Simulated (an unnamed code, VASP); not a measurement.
**SiO2 in VASP and in the unnamed code**

```xyz
9
Lattice="5.1871 0.0000 0.0000 -2.5936 4.4922 0.0000 0.0000 0.0000 5.6800" Properties=species:S:1:pos:R:3 pbc="T T T"
Si   -1.2968    2.2461    0.0000
Si    1.2968    2.2461    1.8933
Si    2.5936    0.0000    3.7867
O     2.5936    2.5961    0.9467
O     0.0000    2.3364    0.9467
O     3.5451    0.9480    4.7333
O    -0.5702    3.3240    4.7333
O     1.6421    0.9480    2.8400
O     0.5702    3.3240    2.8400
```

Alike in both runs: task single point; functional PBE; k mesh 6 × 6 × 4; occupations gaussian, width 0.1 eV; no spin polarisation.

```csv
,VASP,unnamed code
version,VASP 6.6.1,unnamed code
potentials or method,"VASP PAW PBE potentials, release 64 (Si, O), cutoff 520 eV","scalar-relativistic, plane waves, PAW"
valence electrons in the cell,48,48
```

|  | VASP | unnamed code | unnamed code less VASP |
| --- | --- | --- | --- |
| gap on the k mesh at the Fermi level (eV) | 4.20 | 4.21 | +0.011 |
| least direct gap on the mesh (eV) | 4.56 | 4.57 | +0.007 |
| pressure (GPa) | 2.5 | 2.4 | -0.08 |
| traceless stress, the component that is largest in VASP (GPa) | 6.11 | 6.09 | -0.024 |
| rms of the force components (eV/Å) | 1.264 | 1.256 | -0.0078 |

Atom by atom the forces differ by 0.009 eV/Å (rms over components). With one functional, cell and mesh, what is left measures potentials, basis and numerics.

Run times:

- unnamed code: 8.7 s of wall time on 1 thread of an Intel Xeon Platinum 8259CL (Skylake/Cascade Lake), started by `dft run input.yaml --threads 1 --pin off --max-ram 2560MiB --backend cpu --events-out ev --progress --plain --runs-dir out`.

Each time is that of a single run on a host shared with other jobs, which can slow it. A time includes anything else that the run computed. The unnamed code was a development build. These times show the scale of the cost.
